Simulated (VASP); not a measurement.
# B5As2 (Fd-3m) in VASP: further runs

B5As2 is run at these levels: PBE; tasks: single point, relaxation of cell and atoms.

Everything below comes from runs of VASP 6.6.1. Logs are shortened: lines on timing, memory, paths and dates and some standing lists are left out, and cuts for length are marked.

## 1. The cell of the first run

The structure is cubic, space group Fd-3m (No. 227). The conventional cell has a = 8.566 Å, b = 8.566 Å, c = 8.566 Å, α = 90.00°, β = 90.00°, γ = 90.00°. Within 2.3 Å of B (site symmetry -43m) lie 4 B at 1.74 Å. B (site symmetry 3m) has 1 B at 1.74 Å and 3 As at 2.21 Å within 2.3 Å. As (site symmetry -3m) has 6 B at 2.21 Å within 2.9 Å.

The cell was generated, and may not be a known phase.

## 2. Single point, PBE

File INCAR:

```
ALGO = Normal
EDIFF = 1E-6
ENCUT = 500
GGA = PE
GGA_COMPAT = F
ISIF = 2
ISMEAR = 0
LASPH = T
LCHARG = F
LREAL = F
LWAVE = F
NBANDS = 38
NELM = 120
PREC = Accurate
SIGMA = 0.1
```

File KPOINTS:

```
k-points
0
Gamma
  4 4 4
```

File POSCAR:

```
B5As2
1.0
    0.0000000000      4.2831416117      4.2831416117
    4.2831416117      0.0000000000      4.2831416117
    4.2831416117      4.2831416117      0.0000000000
B As
10 4
Direct
    0.7500000000      0.7500000000      0.7500000000
    0.5000000000      0.5000000000      0.5000000000
    0.8669597132      0.8669597132      0.8669597132
    0.8508791395      0.3830402868      0.3830402868
    0.8669597132      0.8669597132      0.3991208605
    0.3830402868      0.8508791395      0.3830402868
    0.3991208605      0.8669597132      0.8669597132
    0.3830402868      0.3830402868      0.3830402868
    0.8669597132      0.3991208605      0.8669597132
    0.3830402868      0.3830402868      0.8508791395
    0.1250000000      0.1250000000      0.1250000000
    0.6250000000      0.1250000000      0.1250000000
    0.1250000000      0.1250000000      0.6250000000
    0.1250000000      0.6250000000      0.1250000000
```

Potentials or basis: VASP PAW PBE potentials, release 64 (B, As).

Command:

```bash
$ cat potpaw_PBE.64/B/POTCAR potpaw_PBE.64/As/POTCAR > POTCAR
$ mpirun -np 1 vasp_std > vasp.out
```

OUTCAR:

```text
EDIFF = 1E-6
   ENCUT = 500
   GGA = PE
   ISIF = 2
   ISMEAR = 0
   LASPH = T
   LREAL = F
   NELM = 120
   PREC = Accurate

 ion  position               nearest neighbor table
   1  0.750  0.750  0.750-   5 1.74   7 1.74   9 1.74   3 1.74
   2  0.500  0.500  0.500-   4 1.74   6 1.74  10 1.74   8 1.74
   3  0.867  0.867  0.867-   1 1.74  12 2.21  14 2.21  13 2.21
   4  0.851  0.383  0.383-   2 1.74  11 2.21  13 2.21  14 2.21
   5  0.867  0.867  0.399-   1 1.74  11 2.21  12 2.21  14 2.21
   6  0.383  0.851  0.383-   2 1.74  11 2.21  13 2.21  12 2.21
   7  0.399  0.867  0.867-   1 1.74  11 2.21  13 2.21  14 2.21
   8  0.383  0.383  0.383-   2 1.74  12 2.21  14 2.21  13 2.21
   9  0.867  0.399  0.867-   1 1.74  11 2.21  13 2.21  12 2.21
  10  0.383  0.383  0.851-   2 1.74  11 2.21  12 2.21  14 2.21
  11  0.125  0.125  0.125-   4 2.21   5 2.21   6 2.21   7 2.21   9 2.21  10 2.21
  12  0.625  0.125  0.125-   3 2.21   8 2.21   5 2.21  10 2.21   9 2.21   6 2.21
  13  0.125  0.125  0.625-   3 2.21   8 2.21   6 2.21   7 2.21   4 2.21   9 2.21
  14  0.125  0.625  0.125-   3 2.21   8 2.21   5 2.21  10 2.21   4 2.21   7 2.21

  LATTYP: Found a face centered cubic cell.
 ALAT       =     8.5662832234

  Lattice vectors:

 A1 = (   0.0000000000,   4.2831416117,   4.2831416117)
 A2 = (   4.2831416117,   0.0000000000,   4.2831416117)
 A3 = (   4.2831416117,   4.2831416117,   0.0000000000)

Analysis of symmetry for initial positions (statically):
=====================================================================
 Subroutine PRICEL returns:
 Original cell was already a primitive cell.

 Routine SETGRP: Setting up the symmetry group for a
 face centered cubic supercell.

 Subroutine GETGRP returns: Found 48 space group operations
 (whereof 24 operations were pure point group operations)
 out of a pool of 48 trial point group operations.

The static configuration has the point symmetry T_d .
 The point group associated with its full space group is O_h .

Analysis of symmetry for dynamics (positions and initial velocities):
=====================================================================
 Subroutine PRICEL returns:
 Original cell was already a primitive cell.

 Routine SETGRP: Setting up the symmetry group for a
 face centered cubic supercell.

 Subroutine GETGRP returns: Found 48 space group operations
 (whereof 24 operations were pure point group operations)
 out of a pool of 48 trial point group operations.

The dynamic configuration has the point symmetry T_d .
 The point group associated with its full space group is O_h .

 Subroutine INISYM returns: Found 48 space group operations
 (whereof 24 operations are pure point group operations),
 and found     1 'primitive' translations

----------------------------------------------------------------------------------------

                                     Primitive cell

  volume of cell :     157.1511

  direct lattice vectors                    reciprocal lattice vectors
     0.000000000  4.283141612  4.283141612    -0.116736743  0.116736743  0.116736743
     4.283141612  0.000000000  4.283141612     0.116736743 -0.116736743  0.116736743
     4.283141612  4.283141612  0.000000000     0.116736743  0.116736743 -0.116736743

  length of vectors
     6.057276957  6.057276957  6.057276957     0.202193969  0.202193969  0.202193969

  position of ions in fractional coordinates (direct lattice)
     0.750000000  0.750000000  0.750000000
     0.500000000  0.500000000  0.500000000
     0.866959713  0.866959713  0.866959713
     0.850879140  0.383040287  0.383040287
     0.866959713  0.866959713  0.399120860
     0.383040287  0.850879140  0.383040287
     0.399120860  0.866959713  0.866959713
     0.383040287  0.383040287  0.383040287
     0.866959713  0.399120860  0.866959713
     0.383040287  0.383040287  0.850879140
     0.125000000  0.125000000  0.125000000
     0.625000000  0.125000000  0.125000000
     0.125000000  0.125000000  0.625000000
     0.125000000  0.625000000  0.125000000

  ion indices of the primitive-cell ions
   primitive index   ion index
                 1           1
                 2           2
                 3           3
                 4           4
                 5           5
                 6           6
                 7           7
                 8           8
                 9           9
                10          10
                11          11
                12          12
                13          13
                14          14

----------------------------------------------------------------------------------------

 KPOINTS: k-points

Automatic generation of k-mesh.
 Grid dimensions read from file:
 generate k-points for:    4    4    4

 Generating k-lattice:

  Cartesian coordinates                     Fractional coordinates (reciprocal lattice)
    -0.029184186  0.029184186  0.029184186     0.250000000  0.000000000  0.000000000
     0.029184186 -0.029184186  0.029184186     0.000000000  0.250000000  0.000000000
     0.029184186  0.029184186 -0.029184186     0.000000000  0.000000000  0.250000000

  Length of vectors
     0.050548492  0.050548492  0.050548492

  Shift w.r.t. Gamma in fractional coordinates (k-lattice)
     0.000000000  0.000000000  0.000000000

 Subroutine IBZKPT returns following result:
 ===========================================

 Found      8 irreducible k-points:

 Following reciprocal coordinates:
            Coordinates               Weight
  0.000000  0.000000  0.000000      1.000000
  0.250000  0.000000  0.000000      8.000000
  0.500000  0.000000  0.000000      4.000000
  0.250000  0.250000  0.000000      6.000000
  0.500000  0.250000  0.000000     24.000000
 -0.250000  0.250000  0.000000     12.000000
  0.500000  0.500000  0.000000      3.000000
 -0.250000  0.500000  0.250000      6.000000
   k-points           NKPTS =      8   k-points in BZ     NKDIM =      8   number of bands    NBANDS=     38
   number of dos      NEDOS =    301   number of ions     NIONS =     14
   total plane-waves  NPLWV = 110592
   dimension x,y,z NGX =    48 NGY =   48 NGZ =   48
   dimension x,y,z NGXF=    96 NGYF=   96 NGZF=   96
   ions per type =              10   4
   NGX,Y,Z   is equivalent  to a cutoff of  13.17, 13.17, 13.17 a.u.
   NGXF,Y,Z  is equivalent  to a cutoff of  26.35, 26.35, 26.35 a.u.
 SYSTEM =  unknown system
   PREC   = accura    normal or accurate (medium, high low for compatibility)
   ISTART =      0    job   : 0-new  1-cont  2-samecut
   ICHARG =      2    charge: 1-file 2-atom 10-const
   ISPIN  =      1    spin polarized calculation?
   LNONCOLLINEAR =      F non collinear calculations
   LSORBIT =      F    spin-orbit coupling
   LASPH  =      T    aspherical Exc in radial PAW
   ENCUT  =  500.0 eV  36.75 Ry    6.06 a.u.  11.04 11.04 11.04*2*pi/ulx,y,z
   NELM   =    120;   NELMIN=  2; NELMDL= -5     # of ELM steps
   EDIFF  = 0.1E-05   stopping-criterion for ELM
   LREAL  =      F    real-space projection
   EDIFFG = 0.1E-04   stopping-criterion for IOM
   NSW    =      0    number of steps for IOM
   IBRION =     -1    ionic relax: 0-MD 1-quasi-New 2-CG
   NFREE  =      0    steps in history (QN), initial steepest desc. (CG)
   ISIF   =      2    stress and relaxation
   ISYM   =      2    0-nonsym 1-usesym 2-fastsym
   POTIM  = 0.5000    time-step for ionic-motion
   TEBEG  =    0.0;   TEEND  =   0.0 temperature during run
   PSTRESS=    0.0 pullay stress
   NELECT =      50.0000    total number of electrons
   NUPDOWN=      -1.0000    fix difference up-down
   EMIN   =  10.00;   EMAX   =-10.00  energy-range for DOS
   EFERMI =   0.00;   METHOD = LEGACY
   ISMEAR =     0;   SIGMA  =   0.10  broadening in eV -4-tet -1-fermi 0-gaus
   EFERMI_NEDOS =   21; number of points for ismear=-14 and -15
   IALGO  =     38    algorithm
   IMIX   =      4    mixing-type and parameters
     AMIX     =   0.40;   BMIX     =  1.00
     AMIX_MAG =   1.60;   BMIX_MAG =  1.00
  volume/ion in A,a.u.               =      11.23        75.75
  Fermi-wavevector in a.u.,A,eV,Ry     =   1.117615  2.111987 16.994552  1.249064
  Thomas-Fermi vector in A             =   2.254240
   LORBIT       =      0    0 simple, 1 ext, 2 COOP (PROOUT), +10 PAW based schemes
   GGA     = PE    functional components
   LHFCALC =     F    Hartree Fock is set to
   AEXX    =    0.0000 exact exchange contribution
   IVDW    =     0    specifies the selected vdW correction
   LEPSILON=     F    determine dielectric tensor
   LRPA    =     F    only Hartree local field effects (RPA)
 non-spin polarized calculation
 Gauss-broadening in eV      SIGMA  =   0.10
  energy-cutoff  :      500.00
  volume of cell :      157.15
 maximum number of plane-waves:      4001
 NGX is ok and might be reduce to    48

 number of electron      50.0000003 magnetization

 Free energy of the ion-electron system (eV)
  ---------------------------------------------------
  ext. energy  EPLUGINS =         0.00000000
  ---------------------------------------------------
  free energy    TOTEN  =       -72.04022652 eV

  energy without entropy =      -71.96881639  energy(sigma->0) =      -72.00452145

 E-fermi :   5.8263     XC(G=0): -10.9756

 val. band max:        5.7913226523   @ k =   0.2500   0.2500   0.0000
 cond. band min:       5.8508749444   @ k =   0.5000   0.2500   0.0000
 fundamental gap:      0.0595522921
 Fermi energy:         5.8263169817

 k-point     1 :       0.0000    0.0000    0.0000
  band No.  band energies     occupation
      1      -9.9277      2.00000
      2      -5.7027      2.00000
      3      -5.7027      2.00000
      4      -5.7027      2.00000
      5      -4.0789      2.00000
      6      -3.4730      2.00000
[... 29 lines left out ...]
     36       9.4847      0.00000
     37      11.7730      0.00000
[... 248 lines left out ...]
      6      -3.7474      2.00000
[... 29 lines left out ...]
     36      10.8798      0.00000
     37      12.3004      0.00000
 [bands above 37 left out]

------------------------ aborting loop because EDIFF is reached ----------------------------------------

  FORCE on cell =-STRESS in cart. coord.  units (eV):
  Direction    XX          YY          ZZ          XY          YZ          ZX
  --------------------------------------------------------------------------------------
  -------------------------------------------------------------------------------------
  Total        0.2581047      0.2581047      0.2581047      0.0000000     -0.0000000     -0.0000000
  in kB        2.6314143      2.6314143      2.6314143      0.0000000     -0.0000000     -0.0000000
  external PRESSURE =       2.6314143 kB  Pullay stress =       0.0000000 kB

 VOLUME and BASIS-vectors are now :
 -----------------------------------------------------------------------------
  energy-cutoff  :      500.00
  volume of cell :      157.15
      direct lattice vectors                 reciprocal lattice vectors
     0.000000000  4.283141612  4.283141612    -0.116736743  0.116736743  0.116736743
     4.283141612  0.000000000  4.283141612     0.116736743 -0.116736743  0.116736743
     4.283141612  4.283141612  0.000000000     0.116736743  0.116736743 -0.116736743

 POSITION                                       TOTAL-FORCE (eV/Angst)
 -----------------------------------------------------------------------------------
      6.42471      6.42471      6.42471        -0.000000     -0.000000     -0.000000
      4.28314      4.28314      4.28314        -0.000000     -0.000000     -0.000000
      7.42662      7.42662      7.42662        -0.041141     -0.041141     -0.041141
      3.28123      5.28505      5.28505         0.041141     -0.041141     -0.041141
      5.42280      5.42280      7.42662         0.041141      0.041141     -0.041141
      5.28505      3.28123      5.28505        -0.041141      0.041141     -0.041141
      7.42662      5.42280      5.42280        -0.041141      0.041141      0.041141
      3.28123      3.28123      3.28123         0.041141      0.041141      0.041141
      5.42280      7.42662      5.42280         0.041141     -0.041141      0.041141
      5.28505      5.28505      3.28123        -0.041141     -0.041141      0.041141
      1.07079      1.07079      1.07079        -0.000000     -0.000000     -0.000000
      1.07079      3.21236      3.21236        -0.000000     -0.000000     -0.000000
      3.21236      3.21236      1.07079        -0.000000     -0.000000     -0.000000
      3.21236      1.07079      3.21236        -0.000000     -0.000000     -0.000000
 -----------------------------------------------------------------------------------
    total drift:                               -0.000000      0.000000      0.000000

  FREE ENERGIE OF THE ION-ELECTRON SYSTEM (eV)
  ---------------------------------------------------
  free  energy   TOTEN  =       -72.0402265199 eV

  energy  without entropy=      -71.9688163862  energy(sigma->0) =      -72.00452145
```

Run time: 2 min. Hardware: 1 thread of Intel Xeon (Emerald Rapids), shared host; peak memory 0.32 GiB.

What came out:

```yaml
Free_energy: -72.0402 eV
Pressure: 0.3 GPa
Largest_force: 0.071 eV/Å
Band_gap_on_the_k_mesh: zero (bands 25 and 26 overlap by 1.85 eV)
```

Forces in eV/Å, atoms in the order of the input:
```
B    0.000  0.000  0.000
B    0.000  0.000  0.000
B   -0.041 -0.041 -0.041
B    0.041 -0.041 -0.041
B    0.041  0.041 -0.041
B   -0.041  0.041 -0.041
B   -0.041  0.041  0.041
B    0.041  0.041  0.041
B    0.041 -0.041  0.041
B   -0.041 -0.041  0.041
As   0.000  0.000  0.000
As   0.000  0.000  0.000
As   0.000  0.000  0.000
As   0.000  0.000  0.000
```

## 3. Relaxation of cell and atoms, PBE

This run uses another cell than the first one, of 10.46 Å³/atom.

File INCAR:

```
PREC = Accurate ; ENCUT = 500
EDIFF = 1E-7 ; ISMEAR = 0
SIGMA = 0.1 ; LREAL = F
LASPH = T ; NELM = 120
ALGO = Normal ; ISIF = 3
LWAVE = F ; LCHARG = F
GGA = PE ; IBRION = 2
NSW = 90 ; EDIFFG = -0.04
GGA_COMPAT = F ; NELMIN = 4
```

File KPOINTS:

```
regular mesh
0
Gamma
  4 4 4
```

File POSCAR:

```
B5As2
1.0
    0.0000000000      4.1831484600      4.1831484600
    4.1831484600      0.0000000000      4.1831484600
    4.1831484600      4.1831484600      0.0000000000
B As
10 4
Direct
    0.7500000000      0.7500000000      0.7500000000
    0.5000000000      0.5000000000      0.5000000000
    0.8755000200      0.8755000200      0.8755000200
    0.8765000700      0.3744999800      0.3744999800
    0.8755000200      0.8755000200      0.3734999300
    0.3744999800      0.8765000700      0.3744999800
    0.3734999300      0.8755000200      0.8755000200
    0.3744999800      0.3744999800      0.3744999800
    0.8755000200      0.3734999300      0.8755000200
    0.3744999800      0.3744999800      0.8765000700
    0.1250000000      0.1250000000      0.1250000000
    0.6250000000      0.1250000000      0.1250000000
    0.1250000000      0.1250000000      0.6250000000
    0.1250000000      0.6250000000      0.1250000000
```

Potentials or basis: VASP PAW PBE potentials, release 64 (B, As).

Command:

```bash
$ cat potpaw_PBE.64/B/POTCAR potpaw_PBE.64/As/POTCAR > POTCAR
$ mpirun -np 1 vasp_std > vasp.out
```

Run time: 7 min. Hardware: 1 thread of Intel Xeon (Emerald Rapids), shared host; peak memory 0.34 GiB.

It converged, with:

```yaml
Free_energy: -72.0385 eV
Relaxed_volume: 11.23 Å³/atom
Relaxed_cell: a = 6.058 Å, b = 6.058 Å, c = 6.058 Å, α = 60.00°, β = 60.00°, γ = 60.00°
Space_group_after_relaxing_to_0.1_Å: Fd-3m (No. 227)
Energy_gained_by_relaxing: 119.0 meV/atom
Ionic_steps: 5
Pressure_after_relaxing: 0.2 GPa
Largest_force_after_relaxing: 0.014 eV/Å
Band_gap_on_the_k_mesh: zero (bands 25 and 26 overlap by 1.85 eV)
```

Forces on the atoms (eV/Å):
```
B    0.000  0.000  0.000
B    0.000  0.000  0.000
B   -0.008 -0.008 -0.008
B    0.008 -0.008 -0.008
B    0.008  0.008 -0.008
B   -0.008  0.008 -0.008
B   -0.008  0.008  0.008
B    0.008  0.008  0.008
B    0.008 -0.008  0.008
B   -0.008 -0.008  0.008
As   0.000  0.000  0.000
As   0.000  0.000  0.000
As   0.000  0.000  0.000
As   0.000  0.000  0.000
```

Step by step:
```tsv
step	energy change (eV)	largest force (eV/Å)	pressure (GPa)	volume (Å³)
1	0.0000	2.4681	15.74	146.40
2	-1.3299	0.1149	-8.44	169.26
3	-1.5010	0.5669	-3.90	162.69
4	-1.6614	0.1179	-0.58	158.14
5	-1.6662	0.0138	0.19	157.24
```

Final structure:
```
CELL_PARAMETERS angstrom
0.00000 4.28390 4.28390
4.28390 0.00000 4.28390
4.28390 4.28390 0.00000
ATOMIC_POSITIONS crystal
B 0.75000 0.75000 0.75000
B 0.50000 0.50000 0.50000
B 0.86671 0.86671 0.86671
B 0.85014 0.38329 0.38329
B 0.86671 0.86671 0.39986
B 0.38329 0.85014 0.38329
B 0.39986 0.86671 0.86671
B 0.38329 0.38329 0.38329
B 0.86671 0.39986 0.86671
B 0.38329 0.38329 0.85014
As 0.12500 0.12500 0.12500
As 0.62500 0.12500 0.12500
As 0.12500 0.12500 0.62500
As 0.12500 0.62500 0.12500
```

Levels at points of the mesh, in eV from the Fermi level:
| k point | band 21 | band 22 | band 23 | band 24 | band 25 | band 26 | band 27 | band 28 | band 29 | band 30 |
| --- | --- | --- | --- | --- | --- | --- | --- | --- | --- | --- |
| (0.00, 0.00, 0.00) | -1.75 | -0.05 | -0.05 | -0.05 | 1.53 | 1.53 | 1.53 | 2.29 | 2.29 | 2.29 |
| (0.50, 0.00, 0.00) | -2.33 | -1.52 | -1.46 | -0.73 | -0.73 | -0.32 | -0.32 | 1.67 | 1.67 | 1.95 |
| (0.50, 0.50, 0.00) | -2.82 | -2.82 | -0.43 | -0.43 | 0.23 | 0.23 | 0.46 | 0.46 | 1.00 | 1.00 |

The gap in the log of VASP goes by the Fermi energy; the results here count the filled bands.